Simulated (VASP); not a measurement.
Runs of VASP 6.6.1 on GaN. The structure is that of space group Fm-3m (No. 225), or close to it. The cells are those of the table. 

| cell | gap on the mesh (eV) | pressure (GPa) |
| --- | --- | --- |
| a = 2.952, b = 2.952, c = 2.929 Å, angles 60.3, 60.3, 59.5°, 2 atoms | (b) | 4.7 |
| a = 2.975, b = 2.975, c = 3.020 Å, angles 59.5, 59.5, 61.0°, 2 atoms | 0.20 | -6.2 |
| a = 2.975, b = 2.975, c = 2.929 Å, angles 60.5, 60.5, 59.0°, 2 atoms | (a) | 1.0 |
| a = 2.997, b = 2.997, c = 3.020 Å, angles 59.8, 59.8, 60.5°, 2 atoms | 0.21 | (c) |
| a = 2.952, b = 2.952, c = 2.974 Å, angles 59.7, 59.7, 60.5°, 2 atoms | 0.49 | 0.7 |

Alike in all rows: task single point; level LDA; potentials or basis VASP PAW LDA potentials, release 64 (Ga_d, N_h); no spin polarisation; k mesh 14 × 14 × 14; cutoff (eV) 1330; smearing gaussian 0.03 eV.

Question: Fill in the values left out.

Answer: (a) 0.46; (b) 0.63; (c) -9.7.

Caveats: semilocal functionals underestimate gaps, and a narrow one can read as zero; the cell stands under pressure (at least some runs); the stress differs along the axes, from -8 to -3 GPa (at least some runs); the stress differs along the axes, from -3 to 3 GPa (at least some runs); the cell stands under tension (at least some runs).

A k mesh can miss the band edges, and the runs leave out spin-orbit coupling on Ga.

Time and hardware: 5 timed runs behind this (LDA single point; inputs of 2 atoms) took 1.7 to 9 min of wall time each (median 1.9 min), on one MPI rank of various AMD EPYC and Intel Xeon processors. Launch command: `mpirun -np 1 vasp_std > vasp.out`. The hosts were shared, so the times are rough.
